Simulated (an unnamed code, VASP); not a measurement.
**Two plane-wave programs on H**

```
CELL_PARAMETERS angstrom
6.04589 0.00000 0.00000
0.00000 11.59475 0.00000
0.00000 0.00000 4.51339
ATOMIC_POSITIONS crystal
H 0.56589 0.75000 0.43115
H 0.06589 0.75000 0.06885
H 0.43411 0.25000 0.56885
H 0.93411 0.25000 0.93115
H 0.62755 0.75000 0.57773
H 0.12755 0.75000 0.92227
H 0.37245 0.25000 0.42227
H 0.87245 0.25000 0.07773
H 0.44967 0.99543 0.04898
H 0.94967 0.50457 0.45102
H 0.55033 0.49543 0.95102
H 0.05033 0.00457 0.54898
H 0.55033 0.00457 0.95102
H 0.05033 0.49543 0.54898
H 0.44967 0.50457 0.04898
H 0.94967 0.99543 0.45102
```

Alike in both runs: task relaxation of cell and atoms; functional PBEsol; k mesh 4 × 2 × 6; occupations gaussian, width 0.02 eV; no spin polarisation.

|  | VASP | unnamed code |
| --- | --- | --- |
| version | VASP 6.6.1 | unnamed code |
| potentials or method | VASP PAW PBE potentials, release 64 (H), cutoff 600 eV | scalar-relativistic, plane waves, PAW |
| valence electrons in the cell | 16 | 16 |

```csv
,VASP,unnamed code,unnamed code less VASP
"gap on the k mesh at the Fermi level, each at its own relaxed structure (eV)",8.83,9.12,+0.291
relaxed volume (Å³/atom),13.76,16.85,+3.085
relaxed length of the cell vector where the two differ most in proportion (Å),10.437,11.372,+0.9348
```

VASP's potentials were made for PBE, not for PBEsol. One of these differences is far larger than is usual between the two programs; its cause wasn't traced.

Noted on VASP's run: the volume moved by over 15 %.
